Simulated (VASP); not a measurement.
A run of VASP 6.6.1 is set up as follows.

Contents of INCAR:

```
SYSTEM = VO2
PREC = Accurate ; ENCUT = 600
EDIFF = 1E-6 ; ISMEAR = 0
SIGMA = 0.1 ; LREAL = .FALSE.
LASPH = .TRUE. ; NELM = 200
ALGO = Normal ; ISIF = 2
LWAVE = .FALSE. ; LCHARG = .TRUE.
ISPIN = 2 ; MAGMOM = 0.92 0.92 0 0 0 0
LORBIT = 11 ; LMAXMIX = 4
GGA = PE ; LELF = .TRUE.
LVHAR = .TRUE. ; NBANDS = 38
GGA_COMPAT = .FALSE.
```

File KPOINTS:

```
Automatic mesh
0
G
  8 8 12
  0 0 0
```

The input POSCAR:

```
VO2
1.0
    4.5336862791      0.0000000000      0.0000000000
    0.0000000000      4.5336862791      0.0000000000
    0.0000000000      0.0000000000      2.8141076374
V O
2 4
Direct
    0.0000000000      0.0000000000      0.0000000000
    0.5000000000      0.5000000000      0.5000000000
    0.2987226751      0.2987226751      0.0000000000
    0.2012773249      0.7987226751      0.5000000000
    0.7012773249      0.7012773249      0.0000000000
    0.7987226751      0.2012773249      0.5000000000
```

Potentials or basis: VASP PAW PBE potentials, release 64 (V_sv, O).

Run with:

```bash
$ cat potpaw_PBE.64/V_sv/POTCAR potpaw_PBE.64/O/POTCAR > POTCAR
$ mpirun -np 1 vasp_std > vasp.out
```

Problem. What does it give for the net moment?

Solution. 2.00 μB per cell.

Problem. What does it give for the site moments?

Solution. V +1.04; O -0.05 μB.

Problem. Predict the largest force.

Solution. 0.029 eV/Å.

Problem. Predict the pressure.

Solution. 8.1 GPa.

Forces in eV/Å, atoms in the order of the input:
```
V    0.000  0.000  0.000
V    0.000  0.000  0.000
O   -0.020 -0.020  0.000
O    0.020 -0.020  0.000
O    0.020  0.020  0.000
O   -0.020  0.020  0.000
```

Caveat: the cell stands under pressure.

The PBE single point behind this (6 atoms in its input) took 3.1 min of wall time on one MPI rank of Intel Xeon 6975P-C (Granite Rapids). The host was shared with other jobs.
